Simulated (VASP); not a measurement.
Wanted: the native input for a VASP 6.6.1 run.

```yaml
Task: single point
Functional: PBE
Potentials_or_basis: VASP PAW PBE potentials, release 64 (Cs_sv, H)
Cutoff: 520 eV
k_mesh: 6 × 6 × 2
Occupations: fermi-dirac, width 0.146 eV
Spin: no spin polarisation
Dipole_correction: no
Further_INCAR_settings: ALGO = Normal; EDIFF = 1e-06; NBANDS = 18
```

The structure of CsH lies in POSCAR:

```
CsH
1.0
    5.3394202767     -0.0000000001      0.0000000000
   -2.6697101383      4.6240736011      0.0000000000
    0.0000000000      0.0000000000      6.3516047824
Cs H
2 2
Direct
    0.3431538118      0.6726484629     -0.0619791397
    0.6575266043      0.3291491726      0.4379882085
    0.2905124826      0.5442850216      0.3417451297
    0.6197784039      0.2186894257      0.9003535635
```

The input as run:

INCAR

```
SYSTEM = CsH
PREC = Accurate
ENCUT = 520
EDIFF = 1E-6
ISMEAR = -1
SIGMA = 0.146
LREAL = .False.
LASPH = .True.
NELM = 100
ALGO = Normal
ISIF = 2
LWAVE = .False.
LCHARG = .True.
GGA = PE
LELF = .True.
LVHAR = .True.
NBANDS = 18
```

KPOINTS

```
Automatic mesh
0
Gamma
  6 6 2
  0 0 0
```

Potentials or basis: VASP PAW PBE potentials, release 64 (Cs_sv, H).

Command:

```sh
$ cat potpaw_PBE.64/Cs_sv/POTCAR potpaw_PBE.64/H/POTCAR > POTCAR
$ mpirun -np 1 vasp_std > vasp.out
```

Results of the run:

* Pressure: 1.1 GPa
* Largest force: 0.850 eV/Å
* Band gap on the k mesh: 2.55 eV (least direct gap 2.61 eV)

Caveat: the k points lie up to 0.49 Å⁻¹ apart; the atoms stand as in a frame of molecular dynamics; spin-orbit coupling is left out, which moves the levels of the heavy elements.

It took 3 min on 1 thread of Intel Xeon 8259CL (shared host), peak memory 0.3 GiB.
